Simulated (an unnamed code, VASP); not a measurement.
# Two plane-wave programs on VI

```xyz
2
Lattice="3.8460 0.0000 0.0000 0.0000 3.8460 0.0000 0.0000 0.0000 3.8460" Properties=species:S:1:pos:R:3 pbc="T T T"
V     0.0000    0.0000    0.0000
I     1.9230    1.9230    1.9230
```

Alike in both runs: task single point; functional r2SCAN; k mesh 6 × 6 × 6; occupations gaussian, width 0.1 eV; collinear spin.

|  | VASP | unnamed code |
| --- | --- | --- |
| version | VASP 6.6.1 | unnamed code |
| potentials or method | VASP PAW PBE potentials, release 64 (V_sv, I) | scalar-relativistic, plane waves, PAW |
| plane-wave cutoff (eV) | 520 | 500 |
| valence electrons in the cell | 20 | 30 |

```tsv
	VASP	unnamed code	unnamed code less VASP
gap on the k mesh at the Fermi level (eV)	none	none	-
pressure (GPa)	-4.4	-4.4	-0.05
net moment per atom (μB)	2.00	2.00	0.000
size of the moment on the site where the two differ most (μB)	3.23	3.54	+0.306
```

VASP's potentials were made for PBE, not for r2SCAN. Site moments also hang on the region over which each program counts them. A gap of «none» marks a metal or a gap that the smearing closes. VASP's potentials hold 20 valence electrons a cell and the unnamed code's 30, so a difference there can come from the potentials and not from the codes. The unnamed code's warnings: stability check not made.

Spin-orbit coupling is off throughout.

Cost of the runs:

- unnamed code: 6.7 s of wall time on 1 thread of an Intel Xeon 6975P-C (Granite Rapids), started by `dft run input.yaml --threads 1 --pin off --max-ram 2560MiB --backend cpu --events-out ev --progress --plain --runs-dir out`.

Each run was timed once on a shared host, so it is rough. A run may also have computed things that aren't shown. The unnamed code was a development build.
